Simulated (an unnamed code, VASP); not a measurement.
## Two plane-wave programs on Al3BN2

```
Al B N
1.0
     5.65278    0.00000    0.00000
    -2.82639    4.89545    0.00000
     0.00000    0.00000    5.89824
Al B N
3 1 2
Direct
  0.50000 0.00000 0.50000
  0.00000 0.50000 0.50000
  0.50000 0.50000 0.50000
  0.00000 0.00000 0.50000
  0.33333 0.66667 0.00000
  0.66667 0.33333 0.00000
```

Alike in both runs: task single point; functional PBE; k mesh 6 × 6 × 4; occupations gaussian, width 0.1 eV; collinear spin.

|  | VASP | unnamed code |
| --- | --- | --- |
| version | VASP 6.6.1 | unnamed code |
| potentials or method | VASP PAW PBE potentials, release 64 (Al, B, N) | scalar-relativistic, plane waves, PAW |
| plane-wave cutoff (eV) | 520 | 420 |
| valence electrons in the cell | 22 | 22 |

```csv
,VASP,unnamed code,unnamed code less VASP
gap on the k mesh at the Fermi level (eV),none,none,-
pressure (GPa),-8.0,-7.9,+0.03
"traceless stress, the component that is largest in VASP (GPa)",-0.18,-0.19,-0.011
net moment per atom (μB),0.75,0.75,+0.001
size of the moment on the site where the two differ most (μB),1.58,2.28,+0.703
```

Site moments also hang on the region over which each program counts them. A gap of «none» marks a metal or a gap that the smearing closes.

Cost of the runs:

- unnamed code: 10 s of wall time on 1 thread of an Intel Xeon at 2.7 GHz, started by `dft run input.yaml --threads 1 --pin off --max-ram 2560MiB --backend cpu --events-out ev --progress --plain --runs-dir out`.

Each run was timed once on a shared host, so it is rough. A run may also have computed things that aren't shown. The unnamed code was a development build. These times show the scale of the cost.
